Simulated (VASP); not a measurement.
# TaSb (WC type) (P-6m2) in VASP: further runs

Runs on TaSb (WC type). Level: PBE. Tasks: single point.

Everything below comes from runs of VASP 6.6.1. Logs are shortened: lines on timing, memory, paths and dates and some standing lists are left out, and cuts for length are marked.

### Step 1. The cell of the first run

It takes space group P-6m2 (No. 187, hexagonal). Conventional cell: a = 3.050 Å, b = 3.050 Å, c = 3.884 Å, α = 90.00°, β = 90.00°, γ = 120.00°. Ta (site symmetry -6m2) has 6 Sb at 2.62 Å and 6 Ta at 3.05 Å within 3.5 Å. Within 3.5 Å of Sb (site symmetry -6m2) lie 6 Ta at 2.62 Å and 6 Sb at 3.05 Å.

### Step 2. Single point, PBE

INCAR

```
PREC = Accurate ; ENCUT = 520
EDIFF = 1E-6 ; ISMEAR = -1
SIGMA = 0.05 ; LREAL = F
LASPH = T ; NELM = 60
ALGO = Normal ; ISIF = 2
LWAVE = F ; LCHARG = F
GGA = PE ; NBANDS = 15
```

KPOINTS

```
regular mesh
0
Gamma
  13 13 12
```

POSCAR

```
TaSb
1.0
    3.0496399700      0.0000000000      0.0000000000
   -1.5248199850      2.6410656864      0.0000000000
    0.0000000000      0.0000000000      3.8836864308
Ta Sb
1 1
Direct
    0.0000000000      0.0000000000      0.0000000000
    0.3333333333      0.6666666667      0.5000000000
```

Potentials or basis: VASP PAW PBE potentials, release 64 (Ta_pv, Sb).

Run with:

```sh
$ cat potpaw_PBE.64/Ta_pv/POTCAR potpaw_PBE.64/Sb/POTCAR > POTCAR
$ mpirun -np 1 vasp_std > vasp.out
```

OUTCAR:

```text
PREC = Accurate
   ENCUT = 520
   EDIFF = 1E-6
   ISMEAR = -1
   LREAL = F
   LASPH = T
   NELM = 60
   ISIF = 2
   GGA = PE

 ion  position               nearest neighbor table
   1  0.000  0.000  0.000-   2 2.62   2 2.62   2 2.62   2 2.62   2 2.62   2 2.62
   2  0.333  0.667  0.500-   1 2.62   1 2.62   1 2.62   1 2.62   1 2.62   1 2.62

  LATTYP: Found a hexagonal cell.
 ALAT       =     3.0496399700
 C/A-ratio  =     1.2734901395

  Lattice vectors:

 A1 = (   3.0496399700,   0.0000000000,   0.0000000000)
 A2 = (  -1.5248199850,   2.6410656864,   0.0000000000)
 A3 = (   0.0000000000,   0.0000000000,   3.8836864308)

Analysis of symmetry for initial positions (statically):
=====================================================================
 Subroutine PRICEL returns:
 Original cell was already a primitive cell.

 Routine SETGRP: Setting up the symmetry group for a
 hexagonal supercell.

 Subroutine GETGRP returns: Found 12 space group operations
 (whereof 12 operations were pure point group operations)
 out of a pool of 24 trial point group operations.

The static configuration has the point symmetry D_3h.

Analysis of symmetry for dynamics (positions and initial velocities):
=====================================================================
 Subroutine PRICEL returns:
 Original cell was already a primitive cell.

 Routine SETGRP: Setting up the symmetry group for a
 hexagonal supercell.

 Subroutine GETGRP returns: Found 12 space group operations
 (whereof 12 operations were pure point group operations)
 out of a pool of 24 trial point group operations.

The dynamic configuration has the point symmetry D_3h.

 Subroutine INISYM returns: Found 12 space group operations
 (whereof 12 operations are pure point group operations),
 and found     1 'primitive' translations

----------------------------------------------------------------------------------------

                                     Primitive cell

  volume of cell :      31.2804

  direct lattice vectors                    reciprocal lattice vectors
     3.049639970  0.000000000  0.000000000     0.327907560  0.189317518  0.000000000
    -1.524819985  2.641065686  0.000000000     0.000000000  0.378635036  0.000000000
     0.000000000  0.000000000  3.883686431     0.000000000  0.000000000  0.257487317

  length of vectors
     3.049639970  3.049639970  3.883686431     0.378635036  0.378635036  0.257487317

  position of ions in fractional coordinates (direct lattice)
     0.000000000  0.000000000  0.000000000
     0.333333333  0.666666667  0.500000000

  ion indices of the primitive-cell ions
   primitive index   ion index
                 1           1
                 2           2

----------------------------------------------------------------------------------------

 KPOINTS: regular mesh

Automatic generation of k-mesh.
 Grid dimensions read from file:
 generate k-points for:   13   13   12

 Generating k-lattice:

  Cartesian coordinates                     Fractional coordinates (reciprocal lattice)
     0.025223658  0.014562886  0.000000000     0.076923077  0.000000000  0.000000000
     0.000000000  0.029125772  0.000000000     0.000000000  0.076923077  0.000000000
     0.000000000  0.000000000  0.021457276     0.000000000  0.000000000  0.083333333

  Length of vectors
     0.029125772  0.029125772  0.021457276

  Shift w.r.t. Gamma in fractional coordinates (k-lattice)
     0.000000000  0.000000000  0.000000000

 Subroutine IBZKPT returns following result:
 ===========================================

 Found    147 irreducible k-points:

 Following reciprocal coordinates:
            Coordinates               Weight
  0.000000  0.000000  0.000000      1.000000
  0.076923 -0.000000  0.000000      6.000000
  0.153846 -0.000000  0.000000      6.000000
  0.230769 -0.000000  0.000000      6.000000
  0.307692 -0.000000  0.000000      6.000000
  0.384615 -0.000000  0.000000      6.000000
[... 16 lines left out ...]
  0.076923 -0.000000  0.083333     12.000000
  0.153846 -0.000000  0.083333     12.000000
 [... further k-points ...]
   k-points           NKPTS =    147   k-points in BZ     NKDIM =    147   number of bands    NBANDS=     15
   number of dos      NEDOS =    301   number of ions     NIONS =      2
   total plane-waves  NPLWV =  17280
   dimension x,y,z NGX =    24 NGY =   24 NGZ =   30
   dimension x,y,z NGXF=    48 NGYF=   48 NGZF=   60
   ions per type =               1   1
   NGX,Y,Z   is equivalent  to a cutoff of  13.08, 13.08, 12.84 a.u.
   NGXF,Y,Z  is equivalent  to a cutoff of  26.17, 26.17, 25.68 a.u.
 SYSTEM =  unknown system
   PREC   = accura    normal or accurate (medium, high low for compatibility)
   ISTART =      0    job   : 0-new  1-cont  2-samecut
   ICHARG =      2    charge: 1-file 2-atom 10-const
   ISPIN  =      1    spin polarized calculation?
   LNONCOLLINEAR =      F non collinear calculations
   LSORBIT =      F    spin-orbit coupling
   LASPH  =      T    aspherical Exc in radial PAW
   ENCUT  =  520.0 eV  38.22 Ry    6.18 a.u.   5.67  5.67  7.22*2*pi/ulx,y,z
   NELM   =     60;   NELMIN=  2; NELMDL= -5     # of ELM steps
   EDIFF  = 0.1E-05   stopping-criterion for ELM
   LREAL  =      F    real-space projection
   EDIFFG = 0.1E-04   stopping-criterion for IOM
   NSW    =      0    number of steps for IOM
   IBRION =     -1    ionic relax: 0-MD 1-quasi-New 2-CG
   NFREE  =      0    steps in history (QN), initial steepest desc. (CG)
   ISIF   =      2    stress and relaxation
   ISYM   =      2    0-nonsym 1-usesym 2-fastsym
   POTIM  = 0.5000    time-step for ionic-motion
   TEBEG  =    0.0;   TEEND  =   0.0 temperature during run
   PSTRESS=    0.0 pullay stress
   NELECT =      16.0000    total number of electrons
   NUPDOWN=      -1.0000    fix difference up-down
   EMIN   =  10.00;   EMAX   =-10.00  energy-range for DOS
   EFERMI =   0.00;   METHOD = LEGACY
   ISMEAR =    -1;   SIGMA  =   0.05  broadening in eV -4-tet -1-fermi 0-gaus
   EFERMI_NEDOS =   21; number of points for ismear=-14 and -15
   IALGO  =     38    algorithm
   IMIX   =      4    mixing-type and parameters
     AMIX     =   0.40;   BMIX     =  1.00
     AMIX_MAG =   1.60;   BMIX_MAG =  1.00
  volume/ion in A,a.u.               =      15.64       105.55
  Fermi-wavevector in a.u.,A,eV,Ry     =   1.309255  2.474133 23.322402  1.714148
  Thomas-Fermi vector in A             =   2.439866
   LORBIT       =      0    0 simple, 1 ext, 2 COOP (PROOUT), +10 PAW based schemes
   GGA     = PE    functional components
   LHFCALC =     F    Hartree Fock is set to
   AEXX    =    0.0000 exact exchange contribution
   IVDW    =     0    specifies the selected vdW correction
   LEPSILON=     F    determine dielectric tensor
   LRPA    =     F    only Hartree local field effects (RPA)
 non-spin polarized calculation
  energy-cutoff  :      520.00
  volume of cell :       31.28
 maximum number of plane-waves:       859
 NGX is ok and might be reduce to    24

 number of electron      16.0000003 magnetization

 Free energy of the ion-electron system (eV)
  ---------------------------------------------------
  ext. energy  EPLUGINS =         0.00000000
  ---------------------------------------------------
  free energy    TOTEN  =       -13.86027604 eV

  energy without entropy =      -13.85446141  energy(sigma->0) =      -13.85736872

 E-fermi :  12.3405     XC(G=0): -13.0319

 val. band max:       12.3345413304   @ k =   0.2308   0.0769   0.0833
 cond. band min:      12.3856466374   @ k =   0.3077   0.1538   0.0000
 fundamental gap:      0.0511053070
 Fermi energy:        12.3404718156

 k-point     1 :       0.0000    0.0000    0.0000
  band No.  band energies     occupation
      1     -22.2671      2.00000
      2     -21.5051      2.00000
      3     -21.5051      2.00000
      4      -2.9322      2.00000
      5       7.6919      2.00000
      6       9.3644      2.00000
      7      11.3280      2.00000
      8      11.3280      2.00000
      9      14.1645      0.00000
     10      14.1645      0.00000
     11      18.9062      0.00000
     12      20.0114      0.00000
     13      20.0114      0.00000
     14      21.0186      0.00000
     15      23.3578      0.00000

 k-point     2 :       0.0769   -0.0000    0.0000
  band No.  band energies     occupation
      1     -22.2586      2.00000
      2     -21.5490      2.00000
      3     -21.5151      2.00000
      4      -2.7768      2.00000
      5       7.8535      2.00000
      6       9.1725      2.00000
      7      11.0043      2.00000
      8      11.4797      2.00000
      9      14.1106      0.00000
     10      14.4446      0.00000
     11      18.0253      0.00000
     12      19.4231      0.00000
     13      19.6998      0.00000
     14      21.6527      0.00000
     15      23.9354      0.00000

 k-point     3 :       0.1538   -0.0000    0.0000
  band No.  band energies     occupation
      1     -22.2349      2.00000
      2     -21.6690      2.00000
      3     -21.5427      2.00000
      4      -2.3189      2.00000
      5       8.2694      2.00000
      6       8.7274      2.00000
      7      10.1961      2.00000
      8      11.9102      1.99963
      9      13.9664      0.00000
     10      15.1188      0.00000
     11      16.2514      0.00000
     12      18.3703      0.00000
     13      19.4783      0.00000
     14      22.7761      0.00000
     15      24.2889      0.00000
[... 343 lines left out ...]
 k-point    23 :       0.0769   -0.0000    0.0833
  band No.  band energies     occupation
      1     -22.2655      2.00000
      2     -21.5486      2.00000
      3     -21.5147      2.00000
      4      -2.6809      2.00000
      5       7.3845      2.00000
      6       9.4620      2.00000
      7      11.0472      2.00000
      8      11.5155      2.00000
      9      14.0216      0.00000
     10      14.3266      0.00000
     11      18.2741      0.00000
     12      19.5169      0.00000
     13      19.7751      0.00000
     14      21.6988      0.00000
     15      23.6578      0.00000

 k-point    24 :       0.1538   -0.0000    0.0833
  band No.  band energies     occupation
      1     -22.2416      2.00000
      2     -21.6684      2.00000
      3     -21.5421      2.00000
      4      -2.2292      2.00000
      5       7.6596      2.00000
      6       9.1507      2.00000
      7      10.2661      2.00000
      8      11.9240      1.99952
      9      13.8624      0.00000
     10      14.8766      0.00000
     11      16.4835      0.00000
     12      18.5483      0.00000
     13      19.6137      0.00000
     14      22.8063      0.00000
     15      23.7937      0.00000

 [... further k-points ...]
[... 5 lines left out ...]
  --------------------------------------------------------------------------------------
  -------------------------------------------------------------------------------------
  Total       13.9391420     13.9391420     13.9420676      0.0000000     -0.0000000      0.0000000
  in kB      713.9613336    713.9613336    714.1111848      0.0000000     -0.0000000      0.0000000
  external PRESSURE =     714.0112840 kB  Pullay stress =       0.0000000 kB

 VOLUME and BASIS-vectors are now :
 -----------------------------------------------------------------------------
  energy-cutoff  :      520.00
  volume of cell :       31.28
      direct lattice vectors                 reciprocal lattice vectors
     3.049639970  0.000000000  0.000000000     0.327907560  0.189317518  0.000000000
    -1.524819985  2.641065686  0.000000000     0.000000000  0.378635036  0.000000000
     0.000000000  0.000000000  3.883686431     0.000000000  0.000000000  0.257487317

 POSITION                                       TOTAL-FORCE (eV/Angst)
 -----------------------------------------------------------------------------------
      0.00000      0.00000      0.00000        -0.000000      0.000000      0.000000
     -0.00000      1.76071      1.94184         0.000000      0.000000      0.000000
 -----------------------------------------------------------------------------------
    total drift:                                0.000000     -0.000000      0.000000

  FREE ENERGIE OF THE ION-ELECTRON SYSTEM (eV)
  ---------------------------------------------------
  free  energy   TOTEN  =       -13.8602760409 eV

  energy  without entropy=      -13.8544614068  energy(sigma->0) =      -13.85736872
```

It took 35 s on 1 thread of Intel Xeon 8481C, shared host; peak memory 0.2 GiB.

Results:

- Free energy: -13.8603 eV
- Pressure: 71.4 GPa
- Band gap on the k mesh: zero (bands 8 and 9 overlap by 1.70 eV)

Caveat: the cell stands under pressure; spin-orbit coupling is left out, which moves the levels of the heavy elements.

### Step 3. Single point, PBE

INCAR

```
PREC = Accurate ; ENCUT = 520
EDIFF = 1E-7 ; ISMEAR = -1
SIGMA = 0.05 ; LREAL = False
LASPH = True ; NELM = 80
ALGO = Normal ; ISIF = 2
LWAVE = False ; LCHARG = False
GGA = PE ; NBANDS = 15
```

KPOINTS is that of step 2.

POSCAR

```
TaSb
1.0
    3.0478222622      0.0000000000      0.0000000000
   -1.5239111311      2.6394915053      0.0000000000
    0.0000000000      0.0000000000      3.8838531013
Ta Sb
1 1
Direct
    0.0000000000      0.0000000000      0.0000000000
    0.3333333333      0.6666666667      0.5000000000
```

Potentials or basis: VASP PAW PBE potentials, release 64 (Ta_pv, Sb).

Run with:

```sh
$ cat potpaw_PBE.64/Ta_pv/POTCAR potpaw_PBE.64/Sb/POTCAR > POTCAR
$ mpirun -np 1 vasp_std > vasp.out
```

Run time: 42 s. Hardware: 1 thread of Intel Xeon 8481C, shared host; peak memory 0.2 GiB.

It converged, with:

* Free energy: -13.8442 eV
* Pressure: 71.8 GPa
* Band gap on the k mesh: zero (bands 8 and 9 overlap by 1.71 eV)

Levels at points of the mesh, in eV from the Fermi level:
| k point | band 5 | band 6 | band 7 | band 8 | band 9 | band 10 | band 11 | band 12 |
| --- | --- | --- | --- | --- | --- | --- | --- | --- |
| (0.00, 0.00, 0.00) | -4.66 | -2.98 | -1.01 | -1.01 | 1.83 | 1.83 | 6.57 | 7.68 |
| (0.00, 0.00, 0.50) | -9.22 | -1.31 | -0.12 | -0.12 | 0.59 | 0.59 | 6.78 | 6.78 |

Caveat: the cell stands under pressure; spin-orbit coupling is left out, which moves the levels of the heavy elements.

The gap in the log of VASP goes by the Fermi energy; the results here count the filled bands.